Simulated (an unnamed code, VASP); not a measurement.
Al4Cu in VASP and in the unnamed code

File INCAR:

```
  PREC = Accurate
  ENCUT = 600
  EDIFF = 1E-6
  ISMEAR = 0
  SIGMA = 0.1
  LREAL = False
  LASPH = True
  NELM = 100
  ALGO = Normal
  ISIF = 3
  LWAVE = False
  LCHARG = False
  GGA = PE
  IBRION = 2
  NSW = 90
  EDIFFG = -0.04
```

Contents of KPOINTS:

```
Automatic mesh
0
Gamma
  4 4 4
```

The input POSCAR:

```
Al4Cu
1.0
    0.0000000000      4.1679854900      4.1679854900
    4.1679854900      0.0000000000      4.1679854900
    4.1679854900      4.1679854900      0.0000000000
Al Cu
4 1
Direct
    0.6724448000      0.6724448000      0.6724448000
    0.6724448000      0.6724448000      0.9826656000
    0.6724448000      0.9826656000      0.6724448000
    0.9826656000      0.6724448000      0.6724448000
    0.2500000000      0.2500000000      0.2500000000
```

Input for the unnamed code:

```yaml
crystal:
  lattice:
    - [0.0, 4.16798549, 4.16798549]
    - [4.16798549, 0.0, 4.16798549]
    - [4.16798549, 4.16798549, 0.0]
  atoms:
    - { symbol: Al, position: [0.6724448, 0.6724448, 0.6724448] }
    - { symbol: Al, position: [0.6724448, 0.6724448, 0.9826656] }
    - { symbol: Al, position: [0.6724448, 0.9826656, 0.6724448] }
    - { symbol: Al, position: [0.9826656, 0.6724448, 0.6724448] }
    - { symbol: Cu, position: [0.25, 0.25, 0.25] }
basis:
  ecutwfc: 420
kpoints:
  mp_grid: { grid: [4, 4, 4] }
hamiltonian:
  xc: pbe
scf:
  occupations: { method: gaussian, width: 0.1 }
  lower_state_search: "off"
output:
  forces: true
  stress: true
  eigenvalues: true
relax:
  adjacent_minimum: "off"
  f_tol: 0.04
  max_steps: 70
  cell: { stress_tol: 0.4 }
```

Alike in both runs: task relaxation of cell and atoms; functional PBE; k mesh 4 × 4 × 4; occupations gaussian, width 0.1 eV; no spin polarisation.

|  | VASP | unnamed code |
| --- | --- | --- |
| version | VASP 6.6.1 | unnamed code |
| potentials or method | VASP PAW PBE potentials, release 64 (Al, Cu) | scalar-relativistic, plane waves, PAW |
| plane-wave cutoff (eV) | 600 | 420 |
| valence electrons in the cell | 23 | 31 |

```csv
,VASP,unnamed code,unnamed code less VASP
"gap on the k mesh at the Fermi level, each at its own relaxed structure (eV)",none,none,-
relaxed volume (Å³/atom),20.34,20.36,+0.013
relaxed length of the cell vector where the two differ most in proportion (Å),5.240,5.241,+0.0011
```

A gap of «none» marks a metal or a gap that the smearing closes. VASP's potentials hold 23 valence electrons a cell and the unnamed code's 31, so a difference there can come from the potentials and not from the codes.

Noted on VASP's run: the volume moved by over 15 %.

Cost of the runs:

|  | VASP | unnamed code |
| --- | --- | --- |
| wall time | not given | 28 s |
| run on | 1 core | 1 thread |
| processor | Intel Xeon 8259CL | Arm Neoverse V2 |
| launch command | `mpirun -np 1 vasp_std > vasp.out` | `dft run input.yaml --threads 1 --pin off --max-ram 2560MiB --backend cpu --events-out ev --progress --plain --runs-dir out` |

Each time is that of a single run on a host shared with other jobs, which can slow it. The unnamed code's time covers its whole relaxation, of 9 steps. The unnamed code was a development build.
